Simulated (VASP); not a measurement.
Set up this calculation in VASP 6.6.1, as the native input.

| Property | Result |
| --- | --- |
| Task | single point |
| Functional | LDA |
| Potentials or basis | VASP PAW LDA potentials, release 64 (V_sv) |
| Cutoff | 400 eV |
| k mesh | 8 × 4 × 3 |
| Occupations | methfessel-paxton, width 0.1 eV |
| Spin | no spin polarisation |
| Dipole correction | no |
| Further INCAR settings | ALGO = Normal; EDIFF = 1e-06; NBANDS = 160 |

The structure of V (an interface model) lies in POSCAR:

```
V
1.0
    2.9267828863      0.0000000000      0.0000000000
    0.0000000000      6.5444854558      0.0000000000
    0.0000000000      0.0000000000     14.4760743154
V
22
Direct
    0.0000000000      0.0131265487      0.0202175560
    0.5000000000      0.7059993948      0.0203193400
    0.0000000000      0.4065525853      0.0920636604
    0.5000000000      0.0983148691      0.1420424096
    0.0000000000      0.7931152130      0.1798106082
    0.5000000000      0.5094227361      0.2209105605
    0.0000000000      0.2000000000      0.2702202708
    0.5000000000      0.8905772639      0.3195299811
    0.0000000000      0.6068847870      0.3606299334
    0.5000000000      0.3016851309      0.3983981320
    0.0000000000     -0.0065525853      0.4483768811
    0.5000000000      0.6940006052      0.5201212016
    0.0000000000      0.3868734513      0.5202229856
    0.0000000000     -0.0068160097      0.5921882353
    0.5000000000      0.3014475593      0.6419678935
    0.0000000000      0.6066287751      0.6797909441
    0.5000000000      0.8904377175      0.7210199402
    0.0000000000      0.2000000000      0.7702202708
    0.5000000000      0.5095622825      0.8194206014
    0.0000000000      0.7933712249      0.8606495975
    0.5000000000      0.0985524407      0.8984726481
    0.0000000000      0.4068160097      0.9482523063
```

The input as run:

INCAR

```
SYSTEM = V
ALGO = Normal ; EDIFF = 1E-6
ENCUT = 400 ; GGA = CA
GGA_COMPAT = .False. ; ISIF = 2
ISMEAR = 1 ; LASPH = .True.
LCHARG = .False. ; LREAL = .False.
LWAVE = .False. ; NBANDS = 160
NELM = 120 ; PREC = Accurate
SIGMA = 0.1
```

KPOINTS

```
k-points
0
Gamma
  8 4 3
  0 0 0
```

Potentials or basis: VASP PAW LDA potentials, release 64 (V_sv).

Run with:

```console
$ cat potpaw_LDA.64/V_sv/POTCAR > POTCAR
$ mpirun -np 1 vasp_std > vasp.out
```

Results of the run:

The pressure is 1.1 GPa. The largest force is 0.238 eV/Å. The band gap on the k mesh is zero (bands 143 and 144 overlap by 0.75 eV).

Caveat: atoms lie so close that the PAW spheres overlap strongly, which falsifies energies and pressures.

It took 64 min on 1 thread of Intel Xeon 8259CL (shared host), peak memory 0.7 GiB.
